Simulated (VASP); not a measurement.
# Be2Se (P6/mmm) in VASP: single point with LDA

Aim: the single point of Be2Se with LDA.

Everything below comes from runs of VASP 6.6.1. Logs are shortened: lines on timing, memory, paths and dates and some standing lists are left out, and cuts for length are marked.

## 1. The cell of the first run

The structure is hexagonal, space group P6/mmm (No. 191). The conventional cell has a = 4.247 Å, b = 4.247 Å, c = 2.581 Å, α = 90.00°, β = 90.00°, γ = 120.00°. Within 3.2 Å of Be (site symmetry -6m2) lie 3 Se at 2.45 Å and 5 Be at 2.45 to 2.58 Å. Se (site symmetry 6/mmm) has 6 Be at 2.45 Å and 2 Se at 2.58 Å within 3.2 Å.

## 2. Single point, LDA

INCAR reads:

```
SYSTEM = Be2Se
PREC     = Accurate       ! precision mode
ENCUT    = 600            ! plane-wave cutoff, eV
EDIFF    = 1E-6           ! SCF threshold, eV
ISMEAR   = -5             ! smearing method
SIGMA    = 0.1            ! smearing width, eV
LREAL    = .False.        ! projectors in reciprocal space
LASPH    = .True.         ! aspherical terms in the spheres
NELM     = 120            ! most SCF steps
ALGO     = Normal         ! electronic algorithm
ISIF     = 2              ! what is computed and relaxed
LWAVE    = .False.        ! write WAVECAR
LCHARG   = .False.        ! write CHGCAR
NBANDS   = 12             ! bands
GGA_COMPAT= .False.
```

KPOINTS reads:

```
Automatic mesh
0
Gamma
  12 12 16
  0 0 0
```

POSCAR reads:

```
Be2Se
1.0
    4.2471589886      0.0000000000      0.0000000000
   -2.1235794943      3.6781475781      0.0000000000
    0.0000000000      0.0000000000      2.5812694547
Be Se
2 1
Direct
    0.3333333333      0.6666666667      0.5000000000
    0.6666666667      0.3333333333      0.5000000000
    0.0000000000      0.0000000000      0.5000000000
```

Potentials or basis: VASP PAW LDA potentials, release 64 (Be, Se).

Run with:

```
cat potpaw_LDA.64/Be/POTCAR potpaw_LDA.64/Se/POTCAR > POTCAR
mpirun -np 1 vasp_std > vasp.out
```

OUTCAR:

```text
SYSTEM = Be2Se
   PREC = Accurate
   ENCUT = 600
   EDIFF = 1E-6
   ISMEAR = -5
   LREAL = .False.
   LASPH = .True.
   NELM = 120
   ISIF = 2

 ion  position               nearest neighbor table
   1  0.333  0.667  0.500-   3 2.45   3 2.45   3 2.45
   2  0.667  0.333  0.500-   3 2.45   3 2.45   3 2.45
   3  0.000  0.000  0.500-   1 2.45   2 2.45   2 2.45   1 2.45   2 2.45   1 2.45

  LATTYP: Found a hexagonal cell.
 ALAT       =     4.2471589886
 C/A-ratio  =     0.6077637926

  Lattice vectors:

 A1 = (   4.2471589886,   0.0000000000,   0.0000000000)
 A2 = (  -2.1235794943,   3.6781475781,   0.0000000000)
 A3 = (   0.0000000000,   0.0000000000,   2.5812694547)

Analysis of symmetry for initial positions (statically):
=====================================================================
 Subroutine PRICEL returns:
 Original cell was already a primitive cell.

 Routine SETGRP: Setting up the symmetry group for a
 hexagonal supercell.

 Subroutine GETGRP returns: Found 24 space group operations
 (whereof 24 operations were pure point group operations)
 out of a pool of 24 trial point group operations.

The static configuration has the point symmetry D_6h.

Analysis of symmetry for dynamics (positions and initial velocities):
=====================================================================
 Subroutine PRICEL returns:
 Original cell was already a primitive cell.

 Routine SETGRP: Setting up the symmetry group for a
 hexagonal supercell.

 Subroutine GETGRP returns: Found 24 space group operations
 (whereof 24 operations were pure point group operations)
 out of a pool of 24 trial point group operations.

The dynamic configuration has the point symmetry D_6h.

 Subroutine INISYM returns: Found 24 space group operations
 (whereof 24 operations are pure point group operations),
 and found     1 'primitive' translations

----------------------------------------------------------------------------------------

                                     Primitive cell

  volume of cell :      40.3238

  direct lattice vectors                    reciprocal lattice vectors
     4.247158989  0.000000000  0.000000000     0.235451511  0.135937993  0.000000000
    -2.123579494  3.678147578  0.000000000     0.000000000  0.271875986  0.000000000
     0.000000000  0.000000000  2.581269455     0.000000000  0.000000000  0.387406281

  length of vectors
     4.247158989  4.247158989  2.581269455     0.271875986  0.271875986  0.387406281

  position of ions in fractional coordinates (direct lattice)
     0.333333333  0.666666667  0.500000000
     0.666666667  0.333333333  0.500000000
     0.000000000  0.000000000  0.500000000

  ion indices of the primitive-cell ions
   primitive index   ion index
                 1           1
                 2           2
                 3           3

----------------------------------------------------------------------------------------

 KPOINTS: Automatic mesh

Automatic generation of k-mesh.
 Grid dimensions read from file:
 generate k-points for:   12   12   16

 Generating k-lattice:

  Cartesian coordinates                     Fractional coordinates (reciprocal lattice)
     0.019620959  0.011328166  0.000000000     0.083333333  0.000000000  0.000000000
     0.000000000  0.022656332  0.000000000     0.000000000  0.083333333  0.000000000
     0.000000000  0.000000000  0.024212893     0.000000000  0.000000000  0.062500000

  Length of vectors
     0.022656332  0.022656332  0.024212893

  Shift w.r.t. Gamma in fractional coordinates (k-lattice)
     0.000000000  0.000000000  0.000000000

 TETIRR: Found   2344 inequivalent tetrahedra from    13824

 Subroutine IBZKPT returns following result:
 ===========================================

 Found    171 irreducible k-points:

 Following reciprocal coordinates:
            Coordinates               Weight
  0.000000  0.000000  0.000000      1.000000
  0.083333 -0.000000  0.000000      6.000000
  0.166667  0.000000  0.000000      6.000000
  0.250000  0.000000  0.000000      6.000000
  0.333333 -0.000000  0.000000      6.000000
  0.416667 -0.000000  0.000000      6.000000
[... 16 lines left out ...]
  0.250000  0.000000  0.062500     12.000000
  0.333333 -0.000000  0.062500     12.000000
 [... further k-points ...]
   k-points           NKPTS =    171   k-points in BZ     NKDIM =    171   number of bands    NBANDS=     12
   number of dos      NEDOS =    301   number of ions     NIONS =      3
   total plane-waves  NPLWV =  31104
   dimension x,y,z NGX =    36 NGY =   36 NGZ =   24
   dimension x,y,z NGXF=    72 NGYF=   72 NGZF=   48
   ions per type =               2   1
   NGX,Y,Z   is equivalent  to a cutoff of  14.09, 14.09, 15.46 a.u.
   NGXF,Y,Z  is equivalent  to a cutoff of  28.18, 28.18, 30.91 a.u.
 SYSTEM =  Be2Se
   PREC   = accura    normal or accurate (medium, high low for compatibility)
   ISTART =      0    job   : 0-new  1-cont  2-samecut
   ICHARG =      2    charge: 1-file 2-atom 10-const
   ISPIN  =      1    spin polarized calculation?
   LNONCOLLINEAR =      F non collinear calculations
   LSORBIT =      F    spin-orbit coupling
   LASPH  =      T    aspherical Exc in radial PAW
   ENCUT  =  600.0 eV  44.10 Ry    6.64 a.u.   8.48  8.48  5.16*2*pi/ulx,y,z
   NELM   =    120;   NELMIN=  2; NELMDL= -5     # of ELM steps
   EDIFF  = 0.1E-05   stopping-criterion for ELM
   LREAL  =      F    real-space projection
   EDIFFG = 0.1E-04   stopping-criterion for IOM
   NSW    =      0    number of steps for IOM
   IBRION =     -1    ionic relax: 0-MD 1-quasi-New 2-CG
   NFREE  =      0    steps in history (QN), initial steepest desc. (CG)
   ISIF   =      2    stress and relaxation
   ISYM   =      2    0-nonsym 1-usesym 2-fastsym
   POTIM  = 0.5000    time-step for ionic-motion
   TEBEG  =    0.0;   TEEND  =   0.0 temperature during run
   PSTRESS=    0.0 pullay stress
   NELECT =      10.0000    total number of electrons
   NUPDOWN=      -1.0000    fix difference up-down
   EMIN   =  10.00;   EMAX   =-10.00  energy-range for DOS
   EFERMI =   0.00;   METHOD = LEGACY
   ISMEAR =    -5;   SIGMA  =   0.10  broadening in eV -4-tet -1-fermi 0-gaus
   EFERMI_NEDOS =   21; number of points for ismear=-14 and -15
   IALGO  =     38    algorithm
   IMIX   =      4    mixing-type and parameters
     AMIX     =   0.40;   BMIX     =  1.00
     AMIX_MAG =   1.60;   BMIX_MAG =  1.00
  volume/ion in A,a.u.               =      13.44        90.71
  Fermi-wavevector in a.u.,A,eV,Ry     =   1.028540  1.943659 14.393527  1.057894
  Thomas-Fermi vector in A             =   2.162542
   LORBIT       =      0    0 simple, 1 ext, 2 COOP (PROOUT), +10 PAW based schemes
   GGA     = CA    functional components
   LHFCALC =     F    Hartree Fock is set to
   AEXX    =    0.0000 exact exchange contribution
   IVDW    =     0    specifies the selected vdW correction
   LEPSILON=     F    determine dielectric tensor
   LRPA    =     F    only Hartree local field effects (RPA)
 non-spin polarized calculation
 Fermi weights with tetrahedron method with Bloechl corrections
  energy-cutoff  :      600.00
  volume of cell :       40.32
 maximum number of plane-waves:      1384
 NGX is ok and might be reduce to    36

 number of electron      10.0000001 magnetization

 Free energy of the ion-electron system (eV)
  ---------------------------------------------------
  ext. energy  EPLUGINS =         0.00000000
  ---------------------------------------------------
  free energy    TOTEN  =       -10.59784012 eV

  energy without entropy =      -10.59784012  energy(sigma->0) =      -10.59784012

 E-fermi :   6.0095     XC(G=0): -10.2601

 val. band max:        6.3035617424   @ k =   0.3333   0.3333   0.1250
 cond. band min:       5.8238038622   @ k =   0.2500   0.2500   0.0000
 fundamental gap:     -0.4797578801
 Fermi energy:         6.0094894988

 k-point     1 :       0.0000    0.0000    0.0000
  band No.  band energies     occupation
      1     -10.5409      2.00000
      2       0.5652      2.00000
      3       0.5652      2.00000
      4       2.0201      2.00000
      5       4.4473      2.00000
      6       4.4473      2.00000
      7       8.2798      0.00000
      8       9.2837      0.00000
      9      15.5880      0.00000
     10      16.2200      0.00000
     11      17.8265      0.00000
     12      17.8265      0.00000

 k-point     2 :       0.0833   -0.0000    0.0000
  band No.  band energies     occupation
      1     -10.5168      2.00000
      2       0.0094      2.00000
      3       0.4343      2.00000
      4       2.5091      2.00000
      5       4.5107      2.00000
      6       4.7196      2.00000
      7       8.5472      0.00000
      8       9.3172      0.00000
      9      15.4854      0.00000
     10      16.1445      0.00000
     11      17.5535      0.00000
     12      17.5798      0.00000

 k-point     3 :       0.1667    0.0000    0.0000
  band No.  band energies     occupation
      1     -10.4491      2.00000
      2      -0.8708      2.00000
      3       0.1330      2.00000
      4       2.9994      2.00000
      5       4.9500      2.00000
      6       5.4435      1.92604
      7       9.2862      0.00000
      8       9.4119      0.00000
      9      15.0185      0.00000
     10      15.9446      0.00000
     11      16.8094      0.00000
     12      17.0953      0.00000
[... 286 lines left out ...]
 k-point    23 :       0.2500    0.0000    0.0625
  band No.  band energies     occupation
      1     -10.2753      2.00000
      2      -1.6024      2.00000
      3      -0.1260      2.00000
      4       3.1161      2.00000
      5       5.9631      1.44782
      6       6.5411     -0.01553
      7       8.6780      0.00000
      8      10.3850      0.00000
      9      14.0909      0.00000
     10      15.4321      0.00000
     11      15.6175      0.00000
     12      17.4471      0.00000

 k-point    24 :       0.3333   -0.0000    0.0625
  band No.  band energies     occupation
      1     -10.1722      2.00000
      2      -2.2323      2.00000
      3      -0.3964      2.00000
      4       3.0161      2.00000
      5       7.1383     -0.20651
      6       7.7749      0.00000
      7       8.8241      0.00000
      8      11.5965      0.00000
      9      12.9038      0.00000
     10      14.0885      0.00000
     11      15.0465      0.00000
     12      17.0357      0.00000

 [... further k-points ...]

------------------------ aborting loop because EDIFF is reached ----------------------------------------

  FORCE on cell =-STRESS in cart. coord.  units (eV):
  Direction    XX          YY          ZZ          XY          YZ          ZX
  --------------------------------------------------------------------------------------
  -------------------------------------------------------------------------------------
  Total       -0.9704429     -0.9704429     -1.1054262      0.0000000     -0.0000000      0.0000000
  in kB      -38.5584496    -38.5584496    -43.9217184      0.0000000     -0.0000000      0.0000000
  external PRESSURE =     -40.3462059 kB  Pullay stress =       0.0000000 kB

 VOLUME and BASIS-vectors are now :
 -----------------------------------------------------------------------------
  energy-cutoff  :      600.00
  volume of cell :       40.32
      direct lattice vectors                 reciprocal lattice vectors
     4.247158989  0.000000000  0.000000000     0.235451511  0.135937993  0.000000000
    -2.123579494  3.678147578  0.000000000     0.000000000  0.271875986  0.000000000
     0.000000000  0.000000000  2.581269455     0.000000000  0.000000000  0.387406281

 POSITION                                       TOTAL-FORCE (eV/Angst)
 -----------------------------------------------------------------------------------
     -0.00000      2.45210      1.29063         0.000000     -0.000000     -0.000000
      2.12358      1.22605      1.29063        -0.000000      0.000000      0.000000
      0.00000      0.00000      1.29063        -0.000000      0.000000      0.000000
 -----------------------------------------------------------------------------------
    total drift:                               -0.000000     -0.000000     -0.000000

  FREE ENERGIE OF THE ION-ELECTRON SYSTEM (eV)
  ---------------------------------------------------
  free  energy   TOTEN  =       -10.5978401209 eV

  energy  without entropy=      -10.5978401209  energy(sigma->0) =      -10.59784012
```

Wall time 78 s (1 thread of Intel Xeon 8481C, shared host); peak memory 0.24 GiB.

Results:

```yaml
Free_energy: -10.5978 eV
Pressure: -4.0 GPa
Band_gap_on_the_k_mesh: zero (bands 5 and 6 overlap by 4.85 eV)
```

Levels at points of the mesh, in eV from the Fermi level:
| k point | band 2 | band 3 | band 4 | band 5 | band 6 | band 7 | band 8 | band 9 |
| --- | --- | --- | --- | --- | --- | --- | --- | --- |
| (0.00, 0.00, 0.00) | -5.44 | -5.44 | -3.99 | -1.56 | -1.56 | 2.27 | 3.27 | 9.58 |
| (0.50, 0.00, 0.00) | -8.86 | -6.71 | -3.19 | 3.29 | 3.85 | 4.15 | 4.26 | 5.25 |
| (0.00, 0.00, 0.50) | -8.07 | -2.93 | -2.93 | -0.35 | 1.22 | 1.27 | 1.27 | 3.08 |
| (0.50, 0.00, 0.50) | -7.27 | -5.40 | -4.09 | -2.34 | 0.63 | 1.31 | 4.22 | 6.68 |

Caveat: the cell stands under tension; tetrahedron occupations give inexact forces and stress in metals.
